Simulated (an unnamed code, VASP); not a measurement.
# Ta4Mo in VASP and in the unnamed code

Contents of INCAR:

```
SYSTEM = Ta4Mo
ALGO = Normal
EDIFF = 1E-6
EDIFFG = -0.04
ENCUT = 600
GGA = PE
IBRION = 2
ISIF = 3
ISMEAR = 0
LASPH = .True.
LCHARG = .False.
LREAL = .False.
LWAVE = .False.
NELM = 100
NSW = 90
PREC = Accurate
SIGMA = 0.1
```

File KPOINTS:

```
k-points
0
Gamma
  4 4 4
  0 0 0
```

The input POSCAR:

```
Ta4Mo
1.0
   -2.7495203700      2.7495203700      2.7495203700
    2.7495203700     -2.7495203700      2.7495203700
    2.7495203700      2.7495203700     -2.7495203700
Ta Mo
4 1
Direct
    0.0000000000      0.0000000000      0.5000000000
    0.0000000000      0.5000000000      0.0000000000
    0.5000000000      0.0000000000      0.0000000000
    0.5000000000      0.5000000000      0.5000000000
    0.0000000000      0.0000000000      0.0000000000
```

Input for the unnamed code:

```yaml
crystal:
  lattice:
    - [-2.74952037, 2.74952037, 2.74952037]
    - [2.74952037, -2.74952037, 2.74952037]
    - [2.74952037, 2.74952037, -2.74952037]
  atoms:
    - { symbol: Ta, position: [0.0, 0.0, 0.5] }
    - { symbol: Ta, position: [0.0, 0.5, 0.0] }
    - { symbol: Ta, position: [0.5, 0.0, 0.0] }
    - { symbol: Ta, position: [0.5, 0.5, 0.5] }
    - { symbol: Mo, position: [0.0, 0.0, 0.0] }
basis:
  ecutwfc: 420
kpoints:
  mp_grid: { grid: [4, 4, 4] }
hamiltonian:
  xc: pbe
scf:
  occupations: { method: gaussian, width: 0.1 }
  lower_state_search: "off"
output:
  forces: true
  stress: true
  eigenvalues: true
relax:
  adjacent_minimum: "off"
  f_tol: 0.04
  max_steps: 70
  cell: { stress_tol: 0.4 }
```

Change from the starting cell: species swapped into the MnGa4 type (Im-3m, No. 229).

Alike in both runs: task relaxation of cell and atoms; functional PBE; k mesh 4 × 4 × 4; occupations gaussian, width 0.1 eV; no spin polarisation.

```csv
,VASP,unnamed code
version,VASP 6.6.1,unnamed code
potentials or method,"VASP PAW PBE potentials, release 64 (Ta_pv, Mo_sv), cutoff 600 eV","scalar-relativistic, plane waves, PAW"
valence electrons in the cell,58,66
```

The unnamed code gave:

| Property | Result |
| --- | --- |
| gap on the k mesh at the Fermi level, each at its own relaxed structure (eV) | none |
| relaxed volume (Å³/atom) | 21.80 |
| relaxed cell length with the largest relative difference (Å) | 5.212 |

**Question.** What did VASP give for the same quantities?

**Answer.** gap on the k mesh at the Fermi level, each at its own relaxed structure (eV): none; relaxed volume (Å³/atom): 21.83; relaxed cell length with the largest relative difference (Å): 5.214.

A gap of «none» marks a metal or a gap that the smearing closes. VASP's potentials hold 58 valence electrons a cell and the unnamed code's 66, so a difference there can come from the potentials and not from the codes.

The k mesh is coarse, so the values compare programs but aren't converged. Spin-orbit coupling is off throughout. Noted on VASP's run: the volume moved by over 15 %.

Run times:

|  | VASP | unnamed code |
| --- | --- | --- |
| wall time | not given | 13 s |
| run on | 1 core | 1 thread |
| processor | Intel Xeon 6975P-C (Granite Rapids) | Intel Xeon Platinum 8259CL (Skylake/Cascade Lake) |
| launch command | `mpirun -np 1 vasp_std > vasp.out` | `dft run input.yaml --threads 1 --pin off --max-ram 2560MiB --backend cpu --events-out ev --progress --plain --runs-dir out` |

Each time is that of a single run on a shared host, so it is rough. The unnamed code's time covers its whole relaxation, of 6 steps. The unnamed code was a development build.
